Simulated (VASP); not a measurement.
# CoO (R3m) in VASP: a series of runs

CoO is run at these levels: PBEsol+D4+U, PBEsol+U; tasks: single point.

All numbers are computed with VASP 6.6.1; they aren't measurements. Logs are shortened: lines on timing, memory, paths and dates and some standing lists are left out, and cuts for length are marked.

**1. The cell of the first run**

The structure is trigonal, space group R3m (No. 160). The conventional cell has a = 3.204 Å, b = 3.204 Å, c = 7.699 Å, α = 90.00°, β = 90.00°, γ = 120.00°. Co (site symmetry 3m) has 4 O at 1.91 to 1.96 Å within 2.5 Å. Within 2.5 Å of O (site symmetry 3m) lie 4 Co at 1.91 to 1.96 Å.

**2. Single point, PBEsol+D4+U, collinear spin, ferromagnetic start**

File INCAR:

```
SYSTEM = CoO
PREC = Accurate ; ENCUT = 700
EDIFF = 1E-6 ; ISMEAR = 0
SIGMA = 0.02 ; LREAL = .False.
LASPH = .True. ; NELM = 200
ALGO = Normal ; ISIF = 2
LWAVE = .False. ; LCHARG = .True.
ISPIN = 2 ; MAGMOM = 2.74 0.16
LORBIT = 11 ; LMAXMIX = 4
LDAU = .True. ; LDAUTYPE = 2
LDAUL = 2 -1 ; LDAUU = 7 0
LDAUJ = 0 0 ; LDAUPRINT = 1
GGA = PS ; IVDW = 13
LELF = .True. ; LVHAR = .True.
NBANDS = 22 ; GGA_COMPAT = .False.
```

File KPOINTS:

```
regular mesh
0
Gamma
  10 10 10
  0 0 0
```

File POSCAR:

```
CoO
1.0
    1.6022198400      0.9250420559      2.5664708900
   -1.6022198400      0.9250420559      2.5664708900
    0.0000000000     -1.8500841118      2.5664708900
Co O
1 1
Direct
    0.9989783200      0.9989783200      0.9989783200
    0.7510210300      0.7510210300      0.7510210300
```

Potentials or basis: VASP PAW PBE potentials, release 64 (Co_sv, O).

Run with:

```sh
$ cat potpaw_PBE.64/Co_sv/POTCAR potpaw_PBE.64/O/POTCAR > POTCAR
$ mpirun -np 1 vasp_std > vasp.out
```

OUTCAR:

```text
SYSTEM = CoO
   PREC = Accurate
   ENCUT = 700
   EDIFF = 1E-6
   ISMEAR = 0
   LREAL = .False.
   LASPH = .True.
   NELM = 200
   ISIF = 2
   ISPIN = 2
   LORBIT = 11
   GGA = PS
   IVDW = 13

 ion  position               nearest neighbor table
   1  0.999  0.999  0.999-   2 1.91   2 1.96   2 1.96   2 1.96
   2  0.751  0.751  0.751-   1 1.91   1 1.96   1 1.96   1 1.96

  LATTYP: Found a trigonal (rhomboedric) cell.
 ALAT       =     3.1637926686
 COS(alpha) =     0.4870699116

  Lattice vectors:

 A1 = (   1.6022198400,   0.9250420559,   2.5664708900)
 A2 = (  -1.6022198400,   0.9250420559,   2.5664708900)
 A3 = (   0.0000000000,  -1.8500841118,   2.5664708900)

Analysis of symmetry for initial positions (statically):
=====================================================================
 Subroutine PRICEL returns:
 Original cell was already a primitive cell.

 Routine SETGRP: Setting up the symmetry group for a
 trigonal (rhombohedral) supercell.

 Subroutine GETGRP returns: Found  6 space group operations
 (whereof  6 operations were pure point group operations)
 out of a pool of 12 trial point group operations.

The static configuration has the point symmetry C_3v.

Analysis of symmetry for dynamics (positions and initial velocities):
=====================================================================
 Subroutine PRICEL returns:
 Original cell was already a primitive cell.

 Routine SETGRP: Setting up the symmetry group for a
 trigonal (rhombohedral) supercell.

 Subroutine GETGRP returns: Found  6 space group operations
 (whereof  6 operations were pure point group operations)
 out of a pool of 12 trial point group operations.

The dynamic configuration has the point symmetry C_3v.

Analysis of structural, dynamic, and magnetic symmetry:
=====================================================================
 Subroutine PRICEL returns:
 Original cell was already a primitive cell.

 Routine SETGRP: Setting up the symmetry group for a
 trigonal (rhombohedral) supercell.

[... 170 lines left out ...]
  o =  0.0693  v =  0.0000  0.0000  0.0000  0.0000  0.0000  0.0000 -0.0000  1.0000 -0.0000 -0.0000      0.0000  0.0000  0.0000  0.0000  0.0000  0.0000  0.0000  0.0000  0.0000  0.0000
  o =  0.9231  v =  0.0000  0.0000  0.0000  0.0000  0.0000  0.0000 -0.8085 -0.0000 -0.0000  0.5885      0.0000  0.0000  0.0000  0.0000  0.0000  0.0000  0.0000  0.0000  0.0000  0.0000
  o =  0.9231  v =  0.0000  0.0000  0.0000  0.0000  0.0000 -0.5885  0.0000  0.0000  0.8085 -0.0000      0.0000  0.0000  0.0000  0.0000  0.0000  0.0000  0.0000  0.0000  0.0000  0.0000
  o =  0.9384  v =  0.0000  0.7670 -0.0000 -0.0000 -0.6416  0.0000  0.0000  0.0000  0.0000  0.0000      0.0000  0.0000  0.0000  0.0000  0.0000  0.0000  0.0000  0.0000  0.0000  0.0000
  o =  0.9384  v = -0.6416  0.0000 -0.0000  0.7670 -0.0000  0.0000  0.0000  0.0000  0.0000  0.0000      0.0000  0.0000  0.0000  0.0000  0.0000  0.0000  0.0000  0.0000  0.0000  0.0000
  o =  0.9482  v =  0.0000 -0.0000 -1.0000  0.0000 -0.0000  0.0000  0.0000  0.0000  0.0000  0.0000      0.0000  0.0000  0.0000  0.0000  0.0000  0.0000  0.0000  0.0000  0.0000  0.0000
  o =  0.9485  v =  0.0000 -0.6416  0.0000  0.0000 -0.7670  0.0000  0.0000  0.0000  0.0000  0.0000      0.0000  0.0000  0.0000  0.0000  0.0000  0.0000  0.0000  0.0000  0.0000  0.0000
  o =  0.9485  v =  0.7670  0.0000 -0.0000  0.6416  0.0000  0.0000  0.0000  0.0000  0.0000  0.0000      0.0000  0.0000  0.0000  0.0000  0.0000  0.0000  0.0000  0.0000  0.0000  0.0000

 number of electron      23.0000013 magnetization       3.0000057

 Free energy of the ion-electron system (eV)
  ---------------------------------------------------
  ext. energy  EPLUGINS =         0.00000000
  ---------------------------------------------------
  free energy    TOTEN  =       -11.21107971 eV

  energy without entropy =      -11.21107971  energy(sigma->0) =      -11.21107971

 E-fermi :   6.4213     XC(G=0): -11.5997

 val. band max:        6.1637156228   @ k =   0.0000   0.0000   0.0000
 cond. band min:       6.8625202108   @ k =   0.0000   0.0000   0.0000
 fundamental gap:      0.6988045880
 Fermi energy:         6.4213267083

 spin component 1

 k-point     1 :       0.0000    0.0000    0.0000
  band No.  band energies     occupation
      1     -89.5239      1.00000
      2     -52.9718      1.00000
      3     -52.9103      1.00000
      4     -52.9103      1.00000
      5     -12.5751      1.00000
      6      -1.0171      1.00000
[... 1193 lines left out ...]
     21      33.9422      0.00000
     22      35.7815      0.00000

 [... further k-points ...]

------------------------ aborting loop because EDIFF is reached ----------------------------------------

  DFT-D4 for vdW energy calculation

  Edisp (eV):   -0.27296

  FORCE on cell =-STRESS in cart. coord.  units (eV):
  Direction    XX          YY          ZZ          XY          YZ          ZX
  --------------------------------------------------------------------------------------
  -------------------------------------------------------------------------------------
  Total       0.78660     0.78660     1.93867    -0.00000     0.00000     0.00000
  in kB      55.21937    55.21937   136.09558    -0.00000     0.00000     0.00000
  external pressure =       82.18 kB  Pullay stress =        0.00 kB

 VOLUME and BASIS-vectors are now :
 -----------------------------------------------------------------------------
  energy-cutoff  :      700.00
  volume of cell :       22.82
      direct lattice vectors                 reciprocal lattice vectors
     1.602219840  0.925042056  2.566470890     0.312067038  0.180171989  0.129880037
    -1.602219840  0.925042056  2.566470890    -0.312067038  0.180171989  0.129880037
     0.000000000 -1.850084112  2.566470890     0.000000000 -0.360343977  0.129880037

 POSITION                                       TOTAL-FORCE (eV/Angst)
 -----------------------------------------------------------------------------------
      0.00000      0.00000      7.69155         0.000000     -0.000000      0.468030
      0.00000      0.00000      5.78242         0.000000      0.000000     -0.468030
 -----------------------------------------------------------------------------------
    total drift:                               -0.000000      0.000000      0.001240

  FREE ENERGIE OF THE ION-ELECTRON SYSTEM (eV)
  ---------------------------------------------------
  free  energy   TOTEN  =       -11.4840380447 eV

  energy  without entropy=      -11.4840380447  energy(sigma->0) =      -11.48403804

 total charge

# of ion       s       p       d       tot
------------------------------------------
    1        2.182   6.099   6.734  15.016
    2        1.537   3.508   0.000   5.044
--------------------------------------------------
tot          3.719   9.607   6.734  20.060

 magnetization (x)

# of ion       s       p       d       tot
------------------------------------------
    1        0.014   0.023   2.674   2.711
    2        0.013   0.112   0.000   0.126
--------------------------------------------------
tot          0.027   0.135   2.674   2.836
```

OSZICAR:

```text
N       E                     dE             d eps       ncg     rms          rms(c)
DAV:   1     0.278922703910E+03    0.27892E+03   -0.14651E+04 13186   0.271E+03
DAV:   2     0.294325801798E+01   -0.27598E+03   -0.26113E+03 15316   0.720E+02
DAV:   3    -0.104164334308E+02   -0.13360E+02   -0.13290E+02 14350   0.131E+02
[... 10 lines left out ...]
DAV:  14    -0.112110196901E+02   -0.69655E-04   -0.26587E-04 15524   0.152E-01    0.274E-02
DAV:  15    -0.112110372629E+02   -0.17573E-04   -0.53088E-05 15564   0.703E-02    0.206E-02
DAV:  16    -0.112110637731E+02   -0.26510E-04   -0.22432E-04 16412   0.117E-01    0.148E-02
DAV:  17    -0.112110768812E+02   -0.13108E-04   -0.22666E-04 16532   0.121E-01    0.681E-03
DAV:  18    -0.112110792537E+02   -0.23726E-05   -0.21524E-05 14568   0.394E-02    0.380E-03
DAV:  19    -0.112110797131E+02   -0.45931E-06   -0.84180E-07  7858   0.107E-02
   1 F= -.11484038E+02 E0= -.11484038E+02  d E =-.499116E-77  mag=     3.0000
```

stdout:

```text
POSCAR found type information on POSCAR CoO
 POSCAR found :  2 types and       2 ions
 scaLAPACK will be used
 -----------------------------------------------------------------------------
|                                                                             |
|                                                                             |
|     You enforced a specific xc type in the INCAR file but a different       |
|     I HOPE YOU KNOW WHAT YOU ARE DOING!                                     |
|                                                                             |
 -----------------------------------------------------------------------------

 LDA part: xc-table for (Slater+PW92), standard interpolation
 POSCAR, INCAR and KPOINTS ok, starting setup
 FFT: planning ... GRIDC
 FFT: planning ... GRID_SOFT
 FFT: planning ... GRID
 WAVECAR not read
 entering main loop
```

Wall time 6.9 min (1 thread of AMD EPYC 7R43 (Zen 3), shared host); peak memory 0.23 GiB.

What came out:

* Free energy: -11.4840 eV
* Pressure: 8.2 GPa
* Largest force: 0.468 eV/Å
* Band gap on the k mesh: 0.70 eV
* Net moment: 3.00 μB per cell
* Site moments: Co +2.71; O +0.13 μB
* Valence electrons inside the program's atomic spheres: Co 15.02; O 5.04
* Dispersion energy per atom: -0.136 eV

Forces on the atoms (eV/Å):
```
Co   0.000  0.000  0.468
O    0.000  0.000 -0.468
```

Levels at points of the mesh, in eV from the valence-band top:
Spin up:
```
           k point  band 9  band 10  band 11  band 12  band 13  band 14  band 15  band 16  band 17  band 18
(0.00, 0.00, 0.00)   -4.25    -4.25    -0.11    -0.11     0.00     0.70    14.46    14.46    15.03    19.89
(0.50, 0.00, 0.00)   -4.70    -4.30    -4.28    -0.88    -0.87     6.22     7.49    13.67    14.00    17.73
(0.50, 0.50, 0.00)   -5.35    -3.99    -2.70    -2.69    -2.48     5.07    10.68    11.21    14.69    14.98
(0.50, 0.50, 0.50)   -4.81    -4.34    -4.34    -1.01    -1.01     6.17     7.74    13.56    13.56    17.47
```
Spin down:
| k point | band 7 | band 8 | band 9 | band 10 | band 11 | band 12 | band 13 | band 14 |
| --- | --- | --- | --- | --- | --- | --- | --- | --- |
| (0.00, 0.00, 0.00) | -3.34 | -3.34 | -2.45 | -2.45 | 1.37 | 5.92 | 5.92 | 5.99 |
| (0.50, 0.00, 0.00) | -3.96 | -3.89 | -1.61 | -1.51 | 3.67 | 5.11 | 5.14 | 6.85 |
| (0.50, 0.50, 0.00) | -3.35 | -3.33 | -2.14 | -1.28 | 1.79 | 4.65 | 4.67 | 8.20 |
| (0.50, 0.50, 0.50) | -3.97 | -3.97 | -1.46 | -1.46 | 3.44 | 5.02 | 5.02 | 6.80 |

Eigenvalues of the final occupation matrices:
| site | spin | trace | eigenvalues |
| --- | --- | --- | --- |
| site 1 d | 1 | 4.72 | 0.94 0.94 0.95 0.95 0.95 |
| site 1 d | 2 | 2.04 | 0.06 0.06 0.07 0.92 0.92 |

Caveat: the stress differs along the axes, from 6 to 14 GPa; the PAW data sets were made with another functional, which shifts forces and pressure a little; a cell with one magnetic atom can't hold antiferromagnetic order, which such compounds often take. The state reached can hang on the start; a lower one may exist.

**3. Single point, PBEsol+U, collinear spin, ferromagnetic start**

File INCAR:

```
PREC     = Accurate       # precision mode
ENCUT    = 700            # plane-wave cutoff, eV
EDIFF    = 1E-6           # SCF threshold, eV
ISMEAR   = -1             # smearing method
SIGMA    = 0.05           # smearing width, eV
LREAL    = F              # projectors in reciprocal space
LASPH    = T              # aspherical terms in the spheres
NELM     = 200            # most SCF steps
ALGO     = Normal         # electronic algorithm
ISIF     = 2              # what is computed and relaxed
LWAVE    = F              # write WAVECAR
LCHARG   = F              # write CHGCAR
ISPIN    = 2              # spin polarisation
MAGMOM   = 2 0            # initial moments
LORBIT   = 11             # projections on sites
LMAXMIX  = 4              # l up to which the mixer works
LDAU     = T              # DFT+U
LDAUTYPE = 2            
LDAUL    = 2 -1           # shell
LDAUU    = 3 0            # U, eV
LDAUJ    = 0 0          
LDAUPRINT= 1            
GGA      = PS             # functional
NBANDS   = 22             # bands
GGA_COMPAT= F
```

File KPOINTS:

```
regular mesh
0
Gamma
  10 10 10
```

File POSCAR:

```
CoO
1.0
    1.6022198417      0.9250420569      2.5664708903
   -1.6022198417      0.9250420569      2.5664708903
    0.0000000000     -1.8500841138      2.5664708903
Co O
1 1
Direct
    0.9989783200      0.9989783200      0.9989783200
    0.7510210300      0.7510210300      0.7510210300
```

Potentials or basis: VASP PAW PBE potentials, release 64 (Co_sv, O).

Run with:

```sh
$ cat potpaw_PBE.64/Co_sv/POTCAR potpaw_PBE.64/O/POTCAR > POTCAR
$ mpirun -np 1 vasp_std > vasp.out
```

OUTCAR:

```text
PREC = Accurate
   ENCUT = 700
   EDIFF = 1E-6
   ISMEAR = -1
   LREAL = F
   LASPH = T
   NELM = 200
   ISIF = 2
   ISPIN = 2
   LORBIT = 11
   GGA = PS

 ion  position               nearest neighbor table
   1  0.999  0.999  0.999-   2 1.91   2 1.96   2 1.96   2 1.96
   2  0.751  0.751  0.751-   1 1.91   1 1.96   1 1.96   1 1.96

  LATTYP: Found a trigonal (rhomboedric) cell.
 ALAT       =     3.1637926700
 COS(alpha) =     0.4870699110

  Lattice vectors:

 A1 = (   1.6022198417,   0.9250420569,   2.5664708903)
 A2 = (  -1.6022198417,   0.9250420569,   2.5664708903)
[... 1450 lines left out ...]

 VOLUME and BASIS-vectors are now :
 -----------------------------------------------------------------------------
  energy-cutoff  :      700.00
  volume of cell :       22.82
      direct lattice vectors                 reciprocal lattice vectors
     1.602219842  0.925042057  2.566470890     0.312067038  0.180171988  0.129880037
    -1.602219842  0.925042057  2.566470890    -0.312067038  0.180171988  0.129880037
     0.000000000 -1.850084114  2.566470890     0.000000000 -0.360343977  0.129880037

 POSITION                                       TOTAL-FORCE (eV/Angst)
 -----------------------------------------------------------------------------------
      0.00000      0.00000      7.69155         0.000000      0.000000      0.390313
      0.00000      0.00000      5.78242         0.000000     -0.000000     -0.390313
 -----------------------------------------------------------------------------------
    total drift:                               -0.000000      0.000000      0.000381

  FREE ENERGIE OF THE ION-ELECTRON SYSTEM (eV)
  ---------------------------------------------------
  free  energy   TOTEN  =       -12.6094939905 eV

  energy  without entropy=      -12.6091255977  energy(sigma->0) =      -12.60930979

 total charge

# of ion       s       p       d       tot
------------------------------------------
    1        2.178   6.096   6.696  14.970
    2        1.538   3.477   0.000   5.015
--------------------------------------------------
tot          3.715   9.573   6.696  19.985

 magnetization (x)

# of ion       s       p       d       tot
------------------------------------------
    1        0.014   0.025   2.536   2.574
    2        0.018   0.203   0.000   0.221
--------------------------------------------------
tot          0.032   0.228   2.536   2.795
```

stdout:

```text
POSCAR found type information on POSCAR CoO
 POSCAR found :  2 types and       2 ions
 scaLAPACK will be used
 -----------------------------------------------------------------------------
|                                                                             |
|                                                                             |
|     You enforced a specific xc type in the INCAR file but a different       |
|     I HOPE YOU KNOW WHAT YOU ARE DOING!                                     |
|                                                                             |
 -----------------------------------------------------------------------------

 LDA part: xc-table for (Slater+PW92), standard interpolation
 POSCAR, INCAR and KPOINTS ok, starting setup
 FFT: planning ... GRIDC
 FFT: planning ... GRID_SOFT
 FFT: planning ... GRID
 WAVECAR not read
 entering main loop
```

Wall time 1.8 min (1 thread of Intel Xeon 6975P-C (Granite Rapids), shared host); peak memory 0.26 GiB.

Results:

| Quantity | Value |
| --- | --- |
| Free energy | -12.6095 eV |
| Pressure | 4.3 GPa |
| Largest force | 0.390 eV/Å |
| Band gap on the k mesh | 0.16 eV |
| Net moment | 3.00 μB per cell |
| Site moments | Co +2.57; O +0.22 μB |
| Valence electrons inside the program's atomic spheres | Co 14.97; O 5.01 |

Forces in eV/Å, atoms in the order of the input:
```
Co   0.000  0.000  0.390
O    0.000  0.000 -0.390
```

Stress tensor (GPa, compression positive):
```
2.00 0.00 0.00
0.00 2.00 0.00
0.00 0.00 8.95
```

Eigenvalues of the final occupation matrices:
```
    site  spin  trace               eigenvalues
site 1 d     1   4.63  0.92 0.92 0.93 0.93 0.93
site 1 d     2   2.09  0.11 0.11 0.11 0.88 0.88
```

Caveat: the stress differs along the axes, from 2 to 9 GPa; the PAW data sets were made with another functional, which shifts forces and pressure a little; a cell with one magnetic atom can't hold antiferromagnetic order, which such compounds often take.
